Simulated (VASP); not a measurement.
# AlN (P1) in VASP: settings compared

AlN is run at these levels: rSCAN, revPBE; tasks: relaxation of the atoms, single point.

All numbers are computed with VASP 6.6.1; they aren't measurements. Logs are shortened: lines on timing, memory, paths and dates and some standing lists are left out, and cuts for length are marked.

**1. The cell of the first run**

The typed cell holds 4 atoms: a = 3.113 Å, b = 3.113 Å, c = 4.981 Å, α = 90.00°, β = 90.00°, γ = 120.00°.

**2. Relaxation of the atoms, rSCAN (atoms moved at random)**

INCAR reads:

```
METAGGA = RSCAN ; ISMEAR = 0
SIGMA = 0.03 ; LWAVE = False
LCHARG = False ; ISIF = 2
NSW = 120 ; PREC = Accurate
LASPH = True ; LREAL = False
ALGO = Normal ; EDIFF = 1E-6
NELM = 120 ; GGA_COMPAT = False
IBRION = 2 ; EDIFFG = -0.01
NELMIN = 4 ; ENCUT = 520
EFERMI = MIDGAP ; LMIXTAU = True
```

KPOINTS reads:

```
Automatic mesh
0
Gamma
  5 5 3
  0 0 0
```

POSCAR reads:

```
AlN
1.0
    3.1130000000      0.0000000000      0.0000000000
   -1.5565000000      2.6959370820      0.0000000000
    0.0000000000      0.0000000000      4.9810000000
Al N
2 2
Direct
    0.6651130000      0.3318730000      0.4931960000
    0.3381510000      0.6797800000     -0.0048330000
    0.6662050000      0.3214570000      0.8686400000
    0.3257180000      0.6668360000      0.3635270000
```

Potentials or basis: VASP PAW PBE potentials, release 64 (Al, N).

Command:

```sh
> cat potpaw_PBE.64/Al/POTCAR potpaw_PBE.64/N/POTCAR > POTCAR
> mpirun -np 1 vasp_std > vasp.out
```

OUTCAR:

```text
METAGGA = RSCAN
   ISMEAR = 0
   ISIF = 2
   NSW = 120
   PREC = Accurate
   LASPH = True
   LREAL = False
   EDIFF = 1E-6
   NELM = 120
   IBRION = 2
   EDIFFG = -0.01
   NELMIN = 4
   ENCUT = 520
   EFERMI = MIDGAP

 Found     38 irreducible k-points:

 Following reciprocal coordinates:
            Coordinates               Weight
  0.000000  0.000000  0.000000      1.000000
  0.200000 -0.000000  0.000000      2.000000
  0.000000  0.200000  0.000000      2.000000
 -0.200000  0.200000  0.000000      2.000000
  0.400000  0.000000  0.000000      2.000000
  0.000000  0.400000  0.000000      2.000000
   k-points           NKPTS =     38   k-points in BZ     NKDIM =     38   number of bands    NBANDS=     12
   number of dos      NEDOS =    301   number of ions     NIONS =      4
   total plane-waves  NPLWV =  23040
   dimension x,y,z NGX =    24 NGY =   24 NGZ =   40
   dimension x,y,z NGXF=    48 NGYF=   48 NGZF=   80
   ions per type =               2   2
   NGX,Y,Z   is equivalent  to a cutoff of  12.82, 12.82, 13.35 a.u.
   NGXF,Y,Z  is equivalent  to a cutoff of  25.63, 25.63, 26.70 a.u.
 SYSTEM =  unknown system
   PREC   = accura    normal or accurate (medium, high low for compatibility)
   ISTART =      0    job   : 0-new  1-cont  2-samecut
   ICHARG =      2    charge: 1-file 2-atom 10-const
   ISPIN  =      1    spin polarized calculation?
   LNONCOLLINEAR =      F non collinear calculations
   LSORBIT =      F    spin-orbit coupling
   LASPH  =      T    aspherical Exc in radial PAW
   ENCUT  =  520.0 eV  38.22 Ry    6.18 a.u.   5.79  5.79  9.26*2*pi/ulx,y,z
   NELM   =    120;   NELMIN=  4; NELMDL= -5     # of ELM steps
   EDIFF  = 0.1E-05   stopping-criterion for ELM
   LREAL  =      F    real-space projection
   EDIFFG = -.1E-01   stopping-criterion for IOM
   NSW    =    120    number of steps for IOM
   IBRION =      2    ionic relax: 0-MD 1-quasi-New 2-CG
   NFREE  =      1    steps in history (QN), initial steepest desc. (CG)
   ISIF   =      2    stress and relaxation
   ISYM   =      2    0-nonsym 1-usesym 2-fastsym
   POTIM  = 0.5000    time-step for ionic-motion
   TEBEG  =    0.0;   TEEND  =   0.0 temperature during run

   SCALEE = 1.0000    scale energy and forces
   PSTRESS=    0.0 pullay stress
   NELECT =      16.0000    total number of electrons
   NUPDOWN=      -1.0000    fix difference up-down
   EMIN   =  10.00;   EMAX   =-10.00  energy-range for DOS
   EFERMI =   0.00;   METHOD = MIDGAP
   ISMEAR =     0;   SIGMA  =   0.03  broadening in eV -4-tet -1-fermi 0-gaus
   EFERMI_NEDOS =   21; number of points for ismear=-14 and -15
   IALGO  =     38    algorithm
   IMIX   =      4    mixing-type and parameters
     AMIX     =   0.40;   BMIX     =  1.00
     AMIX_MAG =   1.60;   BMIX_MAG =  1.00
  volume/ion in A,a.u.               =      10.45        70.52
  Fermi-wavevector in a.u.,A,eV,Ry     =   1.188629  2.246183 19.222843  1.412839
  Thomas-Fermi vector in A             =   2.324754
   LORBIT       =      0    0 simple, 1 ext, 2 COOP (PROOUT), +10 PAW based schemes
   METAGGA = RSCAN    functional components
   LHFCALC =     F    Hartree Fock is set to
   AEXX    =    0.0000 exact exchange contribution
   IVDW    =     0    specifies the selected vdW correction
   LEPSILON=     F    determine dielectric tensor
   LRPA    =     F    only Hartree local field effects (RPA)

   CSHIFT  =0.1000    complex shift for real part using Kramers Kronig

   OMEGAMAX=  -1.0    maximum frequency
 conjugate gradient relaxation of ions
 non-spin polarized calculation
 Gauss-broadening in eV      SIGMA  =   0.03
  energy-cutoff  :      520.00
  volume of cell :       41.80
 maximum number of plane-waves:      1142
   NGX = 11   NGY = 11   NGZ = 19

--------------------------------------- Ionic step        1  -------------------------------------------

 number of electron      16.0000001 magnetization

 Free energy of the ion-electron system (eV)
  ---------------------------------------------------
  ext. energy  EPLUGINS =         0.00000000
  ---------------------------------------------------
  free energy    TOTEN  =       -42.69567756 eV

  energy without entropy =      -42.69567756  energy(sigma->0) =      -42.69567756

------------------------ aborting loop because EDIFF is reached ----------------------------------------

  FORCE on cell =-STRESS in cart. coord.  units (eV):
  Direction    XX          YY          ZZ          XY          YZ          ZX
  --------------------------------------------------------------------------------------
  -------------------------------------------------------------------------------------
  Total       -1.6106426     -0.3729519      0.9519629      0.3542996     -0.4006030     -0.0353876
  in kB      -61.7311459    -14.2941391     36.4859089     13.5792526    -15.3539248     -1.3563018
  external PRESSURE =     -13.1797921 kB  Pullay stress =       0.0000000 kB
[... 95 lines left out ...]
  FREE ENERGIE OF THE ION-ELECTRON SYSTEM (eV)
  ---------------------------------------------------
  free  energy   TOTEN  =       -42.7752074823 eV

  energy  without entropy=      -42.7752074823  energy(sigma->0) =      -42.77520748

[... ionic steps 4 to 7 ...]

--------------------------------------- Ionic step        8  -------------------------------------------

 number of electron      15.9999997 magnetization

------------------------ aborting loop because EDIFF is reached ----------------------------------------
[... 71 lines left out ...]
--------------------------------------- Ionic step       10  -------------------------------------------

 number of electron      15.9999997 magnetization

 Free energy of the ion-electron system (eV)
  ---------------------------------------------------
  ext. energy  EPLUGINS =         0.00000000
  ---------------------------------------------------
  free energy    TOTEN  =       -42.77663508 eV

  energy without entropy =      -42.77663508  energy(sigma->0) =      -42.77663508

 E-fermi :   8.2612     XC(G=0): -11.4193

 val. band max:        5.8303259816   @ k =   0.0000   0.0000   0.0000
 cond. band min:      10.6920878184   @ k =   0.0000   0.0000   0.0000
 fundamental gap:      4.8617618368
 Fermi energy:         8.2612069000

 k-point     1 :       0.0000    0.0000    0.0000
  band No.  band energies     occupation
      1     -10.1015      2.00000
      2      -7.9863      2.00000
      3      -0.2164      2.00000
      4       4.9279      2.00000
      5       4.9292      2.00000
      6       5.5939      2.00000
      7       5.5948      2.00000
      8       5.8303      2.00000
      9      10.6921      0.00000
     10      13.2768      0.00000
     11      17.3976      0.00000
     12      17.7926      0.00000
[... 61 lines left out ...]
 k-point     6 :       0.0000    0.4000    0.0000
  band No.  band energies     occupation
      1      -8.4856      2.00000
      2      -7.4399      2.00000
      3       0.6896      2.00000
      4       1.8814      2.00000
      5       1.9807      2.00000
      6       3.7751      2.00000
      7       4.5145      2.00000
      8       5.1664      2.00000
      9      12.5377      0.00000
     10      12.6297      0.00000
     11      14.7254      0.00000
     12      17.0140      0.00000

 [... further k-points ...]
[... 5 lines left out ...]
  --------------------------------------------------------------------------------------
  -------------------------------------------------------------------------------------
  Total       -0.6185582     -0.6197677     -0.4979733      0.0041524      0.0012360      0.0000728
  in kB      -23.7075004    -23.7538536    -19.0858393      0.1591476      0.0473738      0.0027896
  external PRESSURE =     -22.1823977 kB  Pullay stress =       0.0000000 kB
[... 19 lines left out ...]
  FREE ENERGIE OF THE ION-ELECTRON SYSTEM (eV)
  ---------------------------------------------------
  free  energy   TOTEN  =       -42.7766350843 eV

  energy  without entropy=      -42.7766350843  energy(sigma->0) =      -42.77663508

 reached required accuracy - stopping structural energy minimisation
```

CONTCAR:

```text
AlN
   1.00000000000000
     3.1130000000000000    0.0000000000000000    0.0000000000000000
    -1.5565000000000000    2.6959370819999999    0.0000000000000000
     0.0000000000000000    0.0000000000000000    4.9809999999999999
  Al              N
     2     2
Direct
     0.6655135670691030    0.3333095813939926    0.4891985978308315
     0.3320564203935104    0.6666218928543173    0.9891937624778759
     0.6654979781917942    0.3333377796066930    0.8710615539558185
     0.3321190343455937    0.6666767461450057    0.3710760857354707

  0.00000000E+00  0.00000000E+00  0.00000000E+00
  0.00000000E+00  0.00000000E+00  0.00000000E+00
  0.00000000E+00  0.00000000E+00  0.00000000E+00
  0.00000000E+00  0.00000000E+00  0.00000000E+00
```

It took 10 min on 1 thread of AMD EPYC 7R43 (Zen 3), shared host; peak memory 0.13 GiB.

What came out:

| Quantity | Value |
| --- | --- |
| Free energy | -42.7766 eV |
| Energy gained by relaxing | 20.2 meV/atom |
| Ionic steps | 10 |
| Pressure after relaxing | -2.2 GPa |
| Largest force after relaxing | 0.005 eV/Å |
| Band gap on the k mesh | 4.86 eV |

Forces in eV/Å, atoms in the order of the input:
```
Al  -0.004  0.001 -0.002
Al   0.004  0.002 -0.001
N   -0.002 -0.002  0.003
N    0.002 -0.001  0.000
```

Stress tensor (GPa, compression positive):
```
-2.37  0.02  0.00
 0.02 -2.38  0.00
 0.00  0.00 -1.91
```

The path:
```csv
step,energy change (eV),largest force (eV/Å),pressure (GPa)
1,0.0000,1.3544,-1.32
2,-0.0669,0.5376,-2.16
3,-0.0795,0.1729,-2.21
4,-0.0805,0.0679,-2.22
5,-0.0805,0.0491,-2.22
6,-0.0807,0.0337,-2.22
7,-0.0809,0.0431,-2.21
8,-0.0809,0.0363,-2.22
9,-0.0809,0.0166,-2.22
10,-0.0810,0.0047,-2.22
```

Final structure:
```yaml
crystal:
  lattice:
    - [3.11300, 0.00000, 0.00000]
    - [-1.55650, 2.69594, 0.00000]
    - [0.00000, 0.00000, 4.98100]
  atoms:
    - { symbol: Al, position: [0.66551, 0.33331, 0.48920] }
    - { symbol: Al, position: [0.33206, 0.66662, 0.98919] }
    - { symbol: N, position: [0.66550, 0.33334, 0.87106] }
    - { symbol: N, position: [0.33212, 0.66668, 0.37108] }
```

Caveat: the k points lie up to 0.47 Å⁻¹ apart; the cell differs from its parent crystal (atoms moved at random); the PAW data sets were made with another functional, which shifts forces and pressure a little.

**3. Single point, revPBE**

This run uses another cell than the first one, of 11.08 Å³/atom.

INCAR reads:

```
ALGO = Normal ; EDIFF = 1E-7
ENCUT = 520 ; GGA = RE
ISIF = 2 ; ISMEAR = 0
LASPH = T ; LCHARG = F
LREAL = F ; LWAVE = F
NBANDS = 16 ; NELM = 60
PREC = Accurate ; SIGMA = 0.05
```

KPOINTS reads:

```
k-points
0
Gamma
  10 10 6
```

POSCAR reads:

```
AlN
1.0
    3.1740547162      0.0000000000      0.0000000000
   -1.5870273581      2.7488120173      0.0000000000
    0.0000000000      0.0000000000      5.0786914685
Al N
2 2
Direct
    0.6669120000      0.3362360000      0.4998430000
    0.3268940000      0.6678470000     -0.0018600000
    0.6696610000      0.3331100000      0.8779580000
    0.3369420000      0.6692960000      0.3828520000
```

Potentials or basis: VASP PAW PBE potentials, release 64 (Al, N).

Command:

```sh
> cat potpaw_PBE.64/Al/POTCAR potpaw_PBE.64/N/POTCAR > POTCAR
> mpirun -np 1 vasp_std > vasp.out
```

OUTCAR:

```text
EDIFF = 1E-7
   ENCUT = 520
   GGA = RE
   ISIF = 2
   ISMEAR = 0
   LASPH = T
   LREAL = F
   NELM = 60
   PREC = Accurate

 ion  position               nearest neighbor table
   1  0.667  0.336  0.500-   4 1.92   3 1.92   4 1.93   4 1.94   2 3.11   2 3.13   2 3.13   2 3.13
                             2 3.14   2 3.15
   2  0.327  0.668  0.998-   3 1.91   3 1.93   4 1.95   3 1.96   1 3.11   1 3.13   1 3.13   1 3.13
                             1 3.14   1 3.15
   3  0.670  0.333  0.878-   2 1.91   1 1.92   2 1.93   2 1.96
[... 651 lines left out ...]
     16      18.8968      0.00000

 [... further k-points ...]
[... 5 lines left out ...]
  --------------------------------------------------------------------------------------
  -------------------------------------------------------------------------------------
  Total       -1.5289145     -1.4831783     -1.1940940      0.1307869     -0.0080285      0.1636071
  in kB      -55.2818404    -53.6281330    -43.1755435      4.7289361     -0.2902921      5.9156368
  external PRESSURE =     -50.6951723 kB  Pullay stress =       0.0000000 kB

 VOLUME and BASIS-vectors are now :
 -----------------------------------------------------------------------------
  energy-cutoff  :      520.00
  volume of cell :       44.31
      direct lattice vectors                 reciprocal lattice vectors
     3.174054716  0.000000000  0.000000000     0.315054430  0.181896760  0.000000000
    -1.587027358  2.748812017  0.000000000     0.000000000  0.363793520  0.000000000
     0.000000000  0.000000000  5.078691468     0.000000000  0.000000000  0.196901112

 POSITION                                       TOTAL-FORCE (eV/Angst)
 -----------------------------------------------------------------------------------
      1.58320      0.92425      2.53855         0.135445     -0.026834     -0.123467
     -0.02231      1.83579      5.06925         0.406954     -0.012092      0.095891
      1.59689      0.91566      4.45888        -0.370455      0.039205      0.301241
      0.00728      1.83977      1.94439        -0.171944     -0.000279     -0.273665
 -----------------------------------------------------------------------------------
    total drift:                               -0.000223     -0.000076      0.000205

  FREE ENERGIE OF THE ION-ELECTRON SYSTEM (eV)
  ---------------------------------------------------
  free  energy   TOTEN  =       -28.5467344883 eV

  energy  without entropy=      -28.5467344883  energy(sigma->0) =      -28.54673449
```

OSZICAR:

```text
N       E                     dE             d eps       ncg     rms          rms(c)
DAV:   1     0.423711416039E+02    0.42371E+02   -0.71928E+03  9744   0.887E+02
DAV:   2    -0.293590017914E+02   -0.71730E+02   -0.65400E+02 13672   0.183E+02
DAV:   3    -0.329705325100E+02   -0.36115E+01   -0.36004E+01 12248   0.427E+01
DAV:   4    -0.329935379473E+02   -0.23005E-01   -0.23004E-01 12224   0.388E+00
DAV:   5    -0.329938483720E+02   -0.31042E-03   -0.31042E-03 12504   0.453E-01    0.119E+01
DAV:   6    -0.284974247661E+02    0.44964E+01   -0.10477E+01 11896   0.231E+01    0.428E+00
DAV:   7    -0.285423031576E+02   -0.44878E-01   -0.62152E-01 10608   0.555E+00    0.298E+00
DAV:   8    -0.285512412943E+02   -0.89381E-02   -0.60410E-02 11192   0.239E+00    0.660E-01
DAV:   9    -0.285458762104E+02    0.53651E-02   -0.12129E-02 13632   0.824E-01    0.268E-01
DAV:  10    -0.285468572342E+02   -0.98102E-03   -0.35008E-03 10608   0.366E-01    0.160E-01
DAV:  11    -0.285467258065E+02    0.13143E-03   -0.31872E-04 11528   0.138E-01    0.357E-02
DAV:  12    -0.285467331672E+02   -0.73607E-05   -0.19791E-05 11096   0.348E-02    0.111E-02
DAV:  13    -0.285467344327E+02   -0.12655E-05   -0.79490E-06 10504   0.218E-02    0.415E-03
DAV:  14    -0.285467344883E+02   -0.55605E-07   -0.47016E-07 13256   0.572E-03
   1 F= -.28546734E+02 E0= -.28546734E+02  d E =-.172305E-11
```

stdout:

```text
POSCAR found type information on POSCAR AlN
 POSCAR found :  2 types and       4 ions
 scaLAPACK will be used
 -----------------------------------------------------------------------------
|                                                                             |
|                                                                             |
|     You enforced a specific xc type in the INCAR file but a different       |
|     I HOPE YOU KNOW WHAT YOU ARE DOING!                                     |
|                                                                             |
 -----------------------------------------------------------------------------

 LDA part: xc-table for (Slater+PW92), standard interpolation
 POSCAR, INCAR and KPOINTS ok, starting setup
 FFT: planning ... GRIDC
 FFT: planning ... GRID_SOFT
 FFT: planning ... GRID
 WAVECAR not read
 entering main loop
```

It took 1.9 min on 1 thread of Intel Xeon Platinum 8488C (Sapphire Rapids), shared host; peak memory 0.29 GiB.

Results:

* Free energy: -28.5467 eV
* Pressure: -5.1 GPa
* Largest force: 0.479 eV/Å
* Band gap on the k mesh: 3.73 eV

Forces in eV/Å, atoms in the order of the input:
```
Al   0.135 -0.027 -0.123
Al   0.407 -0.012  0.096
N   -0.370  0.039  0.301
N   -0.172  0.000 -0.274
```

Caveat: the cell stands under tension; the PAW data sets were made with another functional, which shifts forces and pressure a little. As with any semilocal functional, this revPBE gap is likely too small.
